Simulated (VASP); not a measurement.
# SiC (Pmn2_1) in VASP: single point with PBE

Aim: the single point of SiC with PBE.

Everything below comes from runs of VASP 6.6.1. Logs are shortened: lines on timing, memory, paths and dates and some standing lists are left out, and cuts for length are marked.

## Step 1: The cell of the first run

Symmetry: Pmn2_1, No. 31, orthorhombic system. Conventional cell: a = 3.097 Å, b = 3.097 Å, c = 4.380 Å, α = 90.00°, β = 90.00°, γ = 90.00°. Within 2.5 Å of Si (site symmetry m) lie 4 C at 1.87 to 1.93 Å. C (site symmetry m) has 4 Si at 1.87 to 1.93 Å within 2.5 Å.

## Step 2: Single point, PBE

INCAR

```
SYSTEM = SiC
PREC = Accurate
ENCUT = 600
EDIFF = 1E-6
ISMEAR = 0
SIGMA = 0.01
LREAL = .FALSE.
LASPH = .TRUE.
NELM = 120
ALGO = Normal
ISIF = 2
LWAVE = .FALSE.
LCHARG = .FALSE.
GGA = PE
NBANDS = 16
GGA_COMPAT = .FALSE.
```

KPOINTS

```
Automatic mesh
0
G
  3 6 6
  0 0 0
```

POSCAR

```
SiC
1.0
    0.0000000000      4.3800000000      4.3800000000
    2.1900000000      0.0000000000      2.1900000000
    2.1900000000      0.0000000000     -2.1900000000
Si C
2 2
Direct
    0.0000000000     -0.0027166942      0.0000000000
    0.5000000000      0.0027166942      0.0000000000
    0.2500000000      0.2596863943      0.2500000000
    0.7500000000      0.2403136057      0.2500000000
```

Potentials or basis: VASP PAW PBE potentials, release 64 (Si, C).

On the command line:

```
$ cat potpaw_PBE.64/Si/POTCAR potpaw_PBE.64/C/POTCAR > POTCAR
$ mpirun -np 1 vasp_std > vasp.out
```

OUTCAR:

```text
SYSTEM = SiC
   PREC = Accurate
   ENCUT = 600
   EDIFF = 1E-6
   ISMEAR = 0
   LREAL = .FALSE.
   LASPH = .TRUE.
   NELM = 120
   ISIF = 2
   GGA = PE

 ion  position               nearest neighbor table
   1  0.000  0.997  0.000-   3 1.87   4 1.90   4 1.90   3 1.93   2 3.09   2 3.09   2 3.09   2 3.09
                             2 3.11   2 3.11   2 3.11   2 3.11
   2  0.500  0.003  0.000-   4 1.87   3 1.90   3 1.90   4 1.93   1 3.09   1 3.09   1 3.09   1 3.09
                             1 3.11   1 3.11   1 3.11   1 3.11
   3  0.250  0.260  0.250-   1 1.87   2 1.90   2 1.90   1 1.93
   4  0.750  0.240  0.250-   2 1.87   1 1.90   1 1.90   2 1.93

  LATTYP: Found a simple tetragonal cell.
 ALAT       =     3.0971277016
 C/A-ratio  =     1.4142135624

  Lattice vectors:

 A1 = (   2.1900000000,   0.0000000000,   2.1900000000)
 A2 = (   2.1900000000,   0.0000000000,  -2.1900000000)
 A3 = (   0.0000000000,   4.3800000000,   0.0000000000)

Analysis of symmetry for initial positions (statically):
=====================================================================
 Subroutine PRICEL returns:
 Original cell was already a primitive cell.

 Routine SETGRP: Setting up the symmetry group for a
 simple tetragonal supercell.

 Subroutine GETGRP returns: Found  4 space group operations
 (whereof  2 operations were pure point group operations)
 out of a pool of 16 trial point group operations.

The static configuration has the point symmetry C_1h.
 The point group associated with its full space group is C_2v.

Analysis of symmetry for dynamics (positions and initial velocities):
=====================================================================
 Subroutine PRICEL returns:
 Original cell was already a primitive cell.

 Routine SETGRP: Setting up the symmetry group for a
 simple tetragonal supercell.

 Subroutine GETGRP returns: Found  4 space group operations
 (whereof  2 operations were pure point group operations)
 out of a pool of 16 trial point group operations.

The dynamic configuration has the point symmetry C_1h.
 The point group associated with its full space group is C_2v.

 Subroutine INISYM returns: Found  4 space group operations
 (whereof  2 operations are pure point group operations),
 and found     1 'primitive' translations

----------------------------------------------------------------------------------------

                                     Primitive cell

  volume of cell :      42.0138

[... 96 lines left out ...]
   IBRION =     -1    ionic relax: 0-MD 1-quasi-New 2-CG
   NFREE  =      0    steps in history (QN), initial steepest desc. (CG)
   ISIF   =      2    stress and relaxation
   ISYM   =      2    0-nonsym 1-usesym 2-fastsym
   POTIM  = 0.5000    time-step for ionic-motion
   TEBEG  =    0.0;   TEEND  =   0.0 temperature during run
   PSTRESS=    0.0 pullay stress
   NELECT =      16.0000    total number of electrons
   NUPDOWN=      -1.0000    fix difference up-down
   EMIN   =  10.00;   EMAX   =-10.00  energy-range for DOS
   EFERMI =   0.00;   METHOD = LEGACY
   ISMEAR =     0;   SIGMA  =   0.01  broadening in eV -4-tet -1-fermi 0-gaus
   EFERMI_NEDOS =   21; number of points for ismear=-14 and -15
   IALGO  =     38    algorithm
   IMIX   =      4    mixing-type and parameters
     AMIX     =   0.40;   BMIX     =  1.00
     AMIX_MAG =   1.60;   BMIX_MAG =  1.00
  volume/ion in A,a.u.               =      10.50        70.88
  Fermi-wavevector in a.u.,A,eV,Ry     =   1.186636  2.242416 19.158419  1.408104
  Thomas-Fermi vector in A             =   2.322804
   LORBIT       =      0    0 simple, 1 ext, 2 COOP (PROOUT), +10 PAW based schemes
   GGA     = PE    functional components
   LHFCALC =     F    Hartree Fock is set to
   AEXX    =    0.0000 exact exchange contribution
   IVDW    =     0    specifies the selected vdW correction
   LEPSILON=     F    determine dielectric tensor
   LRPA    =     F    only Hartree local field effects (RPA)
 non-spin polarized calculation
 Gauss-broadening in eV      SIGMA  =   0.01
  energy-cutoff  :      600.00
  volume of cell :       42.01
 maximum number of plane-waves:      1417
 NGX is ok and might be reduce to    50

 number of electron      16.0000000 magnetization

 Free energy of the ion-electron system (eV)
  ---------------------------------------------------
  ext. energy  EPLUGINS =         0.00000000
  ---------------------------------------------------
  free energy    TOTEN  =       -30.07747524 eV

  energy without entropy =      -30.07747524  energy(sigma->0) =      -30.07747524

 E-fermi :   8.0043     XC(G=0): -11.2880

 val. band max:        7.9479327514   @ k =   0.0000   0.0000   0.0000
 cond. band min:       9.3135066463   @ k =   0.0000   0.5000   0.5000
 fundamental gap:      1.3655738950
 Fermi energy:         8.0042692248

 k-point     1 :       0.0000    0.0000    0.0000
  band No.  band energies     occupation
      1      -7.3457      2.00000
      2      -2.3968      2.00000
      3       0.1899      2.00000
      4       4.7846      2.00000
      5       4.7874      2.00000
      6       7.9302      2.00000
[... 433 lines left out ...]
      3       2.0173      2.00000
      4       2.0173      2.00000
      5       3.8757      2.00000
      6       3.8757      2.00000
[... 8 lines left out ...]
     15      19.4922      0.00000
     16      19.4922      0.00000

 [... further k-points ...]

------------------------ aborting loop because EDIFF is reached ----------------------------------------

  FORCE on cell =-STRESS in cart. coord.  units (eV):
  Direction    XX          YY          ZZ          XY          YZ          ZX
  --------------------------------------------------------------------------------------
  -------------------------------------------------------------------------------------
  Total       -0.0091063      0.0461010     -0.0091063     -0.0000000      0.0000000      0.0455847
  in kB       -0.3472656      1.7580401     -0.3472656     -0.0000000      0.0000000      1.7383513
  external PRESSURE =       0.3545029 kB  Pullay stress =       0.0000000 kB

 VOLUME and BASIS-vectors are now :
 -----------------------------------------------------------------------------
  energy-cutoff  :      600.00
  volume of cell :       42.01
      direct lattice vectors                 reciprocal lattice vectors
     0.000000000  4.380000000  4.380000000     0.000000000  0.228310502  0.000000000
     2.190000000  0.000000000  2.190000000     0.228310502 -0.228310502  0.228310502
     2.190000000  0.000000000 -2.190000000     0.228310502  0.228310502 -0.228310502

 POSITION                                       TOTAL-FORCE (eV/Angst)
 -----------------------------------------------------------------------------------
      2.18405      0.00000      2.18405         0.336180     -0.045221      0.336180
      0.00595      2.19000      2.19595        -0.336180     -0.045221     -0.336180
      1.11621      1.09500      1.11621        -0.512562      0.045221     -0.512562
      1.07379      3.28500      3.26379         0.512562      0.045221      0.512562
 -----------------------------------------------------------------------------------
    total drift:                                0.000000     -0.000024     -0.000000

  FREE ENERGIE OF THE ION-ELECTRON SYSTEM (eV)
  ---------------------------------------------------
  free  energy   TOTEN  =       -30.0774752366 eV

  energy  without entropy=      -30.0774752366  energy(sigma->0) =      -30.07747524
```

Wall time 36 s (1 thread of Intel Xeon 8481C, shared host); peak memory 0.18 GiB.

What came out:

| Quantity | Value |
| --- | --- |
| Free energy | -30.0775 eV |
| Pressure | 0.0 GPa |
| Largest force | 0.726 eV/Å |
| Band gap on the k mesh | 1.37 eV |

Forces on the atoms (eV/Å):
```
Si   0.336 -0.045  0.336
Si  -0.336 -0.045 -0.336
C   -0.513  0.045 -0.513
C    0.513  0.045  0.513
```
